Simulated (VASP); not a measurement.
The system is HfSi (rocksalt type).

```
Hf Si
1.0
     0.00000    2.66547    2.66547
     2.66547    0.00000    2.66547
     2.66547    2.66547    0.00000
Hf Si
1 1
Direct
  0.00000 0.00000 0.00000
  0.50000 0.50000 0.50000
```

```yaml
Program: VASP 6.6.1
Task: relaxation of cell and atoms
Functional: PBEsol
Potentials_or_basis: VASP PAW PBE potentials, release 64 (Hf_pv, Si)
Cutoff: 500 eV
k_mesh: 13 × 13 × 13
Occupations: fermi-dirac, width 0.1 eV
Spin: no spin polarisation
```

At the start: pressure -2.3 GPa; volume 18.94 Å³/atom.

Question: Where does the relaxation end?

Answer: Over 3 steps the energy falls by 2.5 meV/atom and the volume is 18.59 Å³/atom (-1.8 %); space group Fm-3m (No. 225, to 0.1 Å) before and after.

Step by step:
```tsv
step	energy change (eV)	largest force (eV/Å)	pressure (GPa)	volume (Å³)
1	0.0000	0.0000	-2.26	37.87
2	0.0013	0.0000	2.69	36.43
3	-0.0050	0.0000	0.00	37.18
```

Final structure:
```
Hf Si
1.0
     0.00000    2.64918    2.64918
     2.64918    0.00000    2.64918
     2.64918    2.64918    0.00000
Hf Si
1 1
Direct
  0.00000 0.00000 0.00000
  0.50000 0.50000 0.50000
```

Caveat: the PAW data sets were made with another functional, which shifts forces and pressure a little.

The PBEsol cell relaxation behind this (2 atoms in its input) needed 47 s of wall time on one MPI rank of AMD EPYC 9R45 (Zen 5). Command: `mpirun -np 1 vasp_std > vasp.out`. The host was shared, so the time is rough.
